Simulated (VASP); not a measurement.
Input of a VASP 6.6.1 run:

INCAR

```
ALGO     = Normal         # electronic algorithm
EDIFF    = 1E-6           # SCF threshold, eV
ENCUT    = 520            # plane-wave cutoff, eV
GGA      = PE             # functional
ISIF     = 2              # what is computed and relaxed
ISMEAR   = 0              # smearing method
ISPIN    = 2              # spin polarisation
LASPH    = T              # aspherical terms in the spheres
LCHARG   = F              # write CHGCAR
LORBIT   = 11             # projections on sites
LREAL    = Auto         
LUSENCCL = F            
LWAVE    = F              # write WAVECAR
MAGMOM   = 0 0 0 0 0 0 0 0 0 0 0 0 0 0 0 0 0.47 0 0 0 0 0.37 0.05 0.51 0.06 0 0 0.06 0 0.07 0.11 0.48 0 0.36 0.05 0 0 0 0 0.51 0.06 0.12 0.07 0.05 0 0 0 # initial moments
NBANDS   = 234            # bands
NELECT   = 403.0        
NELM     = 150            # most SCF steps
PREC     = Accurate       # precision mode
SIGMA    = 0.05           # smearing width, eV
```

Contents of KPOINTS:

```
k-points
0
Gamma
  2 2 1
```

The input POSCAR:

```
Sn15O32
1.0
    6.0002060000     -2.0000690000     -5.1236790000
   -2.0000690000      6.0002060000     -5.1236790000
    8.0002740000      8.0002740000     -0.0000010000
Sn O
15 32
Direct
    0.1217617975      0.3784825973      0.2495799478
    0.3768191865      0.1315192726      0.5002567756
    0.8814695075      0.6254486145      0.4985298046
    0.1296087531      0.3703514452      0.7499432104
    0.6263175445      0.8738581700      0.7495546265
    0.8741706246      0.6185192778      0.0015558453
    0.3690432594      0.1231269246     -0.0004104802
   -0.0127531763     -0.0096223561      0.0045843988
    0.4989703827      0.4971420263     -0.0010857725
    0.7430933423      0.2397342728      0.2535914884
    0.2599359225      0.7568709173      0.2463159362
    0.5095658802      0.5134233348      0.4953720057
    0.0034093361      0.0010972579      0.5002572127
    0.2502754369      0.7517450489      0.7493461343
    0.7485205493      0.2492871451      0.7502960740
    0.2021130591      0.2098168497      0.3987747683
    0.7095582041      0.7188342590      0.3936713151
    0.9586341966      0.4482698684      0.6465990244
    0.4585259542      0.9517235654      0.6455601846
    0.7054078356      0.6993653383      0.8973584301
    0.2080028313      0.1863381678      0.8911768855
    0.4598645781      0.9562167936      0.1426356989
    0.9395078829      0.4599803063      0.1592224799
    0.3617010052      0.6048045891      0.3808737630
    0.9225448587      0.1660215519      0.3505602162
    0.1681763595      0.9310939823      0.6073868648
    0.6760624569      0.4222343516      0.5991570173
    0.9161672837      0.1699312102      0.8546233079
    0.4210979401      0.6715625602      0.8517931017
    0.6731775926      0.4085275022      0.0969189142
    0.1560483041      0.9225848582      0.1117394481
    0.7814607048      0.7907703933      0.1062685784
    0.2903732031      0.2984507613      0.1003251386
    0.5436515440      0.0402666023      0.3574233764
    0.0400921122      0.5597865407      0.3409959252
    0.3136477048      0.2928990287      0.6083057273
    0.8007157302      0.7951479928      0.6017520136
    0.0515349519      0.5411323126      0.8534443762
    0.5487005702      0.0407588546      0.8544453043
    0.8917168785      0.1428079087      0.1147334701
    0.3322566626      0.5796437310      0.1470328280
    0.5794278804      0.3428366718      0.3894891376
    0.0931154447      0.8245918122      0.4044951312
    0.3283465880      0.5855272788      0.6437265188
    0.8274297163      0.0802789583      0.6461769303
    0.0787105709      0.8226560579      0.9019072746
    0.5705955607      0.3306054842      0.8933228668
```

Potentials or basis: VASP PAW PBE potentials, release 64 (Sn_d, O).

The run is started by

```bash
$ cat potpaw_PBE.64/Sn_d/POTCAR potpaw_PBE.64/O/POTCAR > POTCAR
$ mpirun -np 1 vasp_std > vasp.out
```

Task: Predict the largest force.

Result: 0.696 eV/Å.

Task: What does it give for the site moments?

Result: Sn -0.00, -0.01, -0.02 (each value once); O +0.01, +0.35, +0.00, +0.26, +0.03, +0.39, +0.04, +0.08, +0.09 (each value once) μB.

Task: Predict the net moment.

Result: 3.00 μB per cell.

Forces on the atoms (eV/Å):
```
Sn  -0.090  0.094 -0.005
Sn  -0.065 -0.437 -0.299
Sn  -0.477 -0.166 -0.087
Sn   0.051 -0.050  0.013
Sn  -0.013  0.017  0.000
Sn   0.169  0.473  0.090
Sn   0.450  0.060  0.283
Sn   0.117  0.547  0.388
Sn   0.205  0.183  0.054
Sn  -0.008 -0.338  0.280
Sn   0.349 -0.019 -0.294
Sn  -0.552 -0.151 -0.396
Sn  -0.179 -0.191 -0.044
Sn   0.004 -0.034 -0.045
Sn   0.049  0.006  0.050
O    0.010  0.069  0.042
O    0.205  0.027  0.141
O    0.009  0.020 -0.045
O    0.102  0.065  0.057
O   -0.160 -0.096 -0.038
O   -0.049 -0.042 -0.121
O   -0.259  0.019  0.118
O    0.074 -0.070 -0.032
O    0.019  0.015 -0.013
O    0.178  0.078 -0.049
O    0.017  0.057  0.083
O    0.264  0.022  0.134
O   -0.185 -0.103 -0.099
O    0.003 -0.014  0.030
O   -0.209  0.024 -0.066
O   -0.046 -0.073 -0.007
O   -0.029 -0.200 -0.138
O   -0.067 -0.011 -0.042
O   -0.023  0.249 -0.091
O    0.069 -0.072  0.029
O    0.043  0.053  0.120
O    0.098  0.154  0.026
O   -0.022 -0.008  0.038
O   -0.070 -0.103 -0.056
O    0.017 -0.017  0.018
O   -0.089 -0.177  0.050
O    0.082  0.042  0.016
O   -0.021  0.211  0.058
O    0.094  0.181  0.097
O    0.011 -0.009 -0.031
O   -0.018 -0.271 -0.141
O   -0.057 -0.014 -0.077
```

Caveat: the k points lie up to 0.62 Å⁻¹ apart; the cell carries a net charge on a neutralising background, which shifts energy and pressure.

Timing: the PBE single point behind this (47 atoms in its input) needed 13 min (wall time) on one NVIDIA H100 GPU, with one MPI rank of Intel Xeon Platinum 8481C (Sapphire Rapids). The host and GPU were shared, so the time is rough.
